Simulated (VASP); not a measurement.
Input of a VASP 6.6.1 run:

INCAR

```
SYSTEM = Cu27O
PREC = Accurate
ENCUT = 520
EDIFF = 1E-6
ISMEAR = 1
SIGMA = 0.1
LREAL = Auto
LASPH = .TRUE.
NELM = 60
ALGO = Normal
ISIF = 2
LWAVE = .FALSE.
LCHARG = .TRUE.
GGA = PE
IVDW = 12
LELF = .TRUE.
LVHAR = .TRUE.
NBANDS = 172
LUSENCCL = .FALSE.
```

Contents of KPOINTS:

```
Automatic mesh
0
G
  6 6 1
  0 0 0
```

The input POSCAR:

```
Cu27O
1.0
    7.6579660000      0.0000000000      0.0000000000
    3.8289830000      6.6319930000      0.0000000000
    0.0000000000      0.0000000000     20.6684690000
Cu O
27 1
Direct
    0.1111110000      0.1111110000      0.1209570000
    0.4444440000      0.1111110000      0.1209570000
    0.7777780000      0.1111110000      0.1209570000
    0.1111110000      0.4444440000      0.1209570000
    0.4444440000      0.4444440000      0.1209570000
    0.7777780000      0.4444440000      0.1209570000
    0.1111110000      0.7777780000      0.1209570000
    0.4444440000      0.7777780000      0.1209570000
    0.7777780000      0.7777780000      0.1209570000
   -0.1111110000      0.2222220000      0.2217980000
    0.2222220000      0.2222220000      0.2217980000
    0.5555560000      0.2222220000      0.2217980000
   -0.1111110000      0.5555560000      0.2217980000
    0.2222220000      0.5555560000      0.2217980000
    0.5555560000      0.5555560000      0.2217980000
   -0.1111110000      0.8888890000      0.2217980000
    0.2222220000      0.8888890000      0.2217980000
    0.5555560000      0.8888890000      0.2217980000
   -0.0062810900     -0.0058401200      0.3233339500
    0.3449854500     -0.0059410100      0.3233103500
    0.6663765600      0.0000326400      0.3194002300
   -0.0060941700      0.3452471800      0.3233869500
    0.3352616700      0.3354826400      0.3202337800
    0.6620971300      0.3355533900      0.3201603100
   -0.0000929900      0.6666113800      0.3194525300
    0.3352840200      0.6623336600      0.3202400500
    0.6664775400      0.6666014200      0.3194028100
    0.1108694700      0.1111550900      0.3751743900
```

Potentials or basis: VASP PAW PBE potentials, release 64 (Cu, O).

Command:

```sh
$ cat potpaw_PBE.64/Cu/POTCAR potpaw_PBE.64/O/POTCAR > POTCAR
$ mpirun -np 1 vasp_std > vasp.out
```

(1) Estimate the band gap on the k mesh.

(2) Predict the largest force.

## Answers

(1) zero (an odd number of electrons rules out a gap without spin polarisation).

(2) 0.247 eV/Å.

Caveat: there is no dipole correction, which matters where the two faces differ.

The PBE+D3(BJ) single point behind this (28 atoms in its input) took 27 min of wall time on one NVIDIA H100 GPU, with one MPI rank of AMD EPYC 7R13 (Zen 3). The host and GPU were shared, so the time is rough.
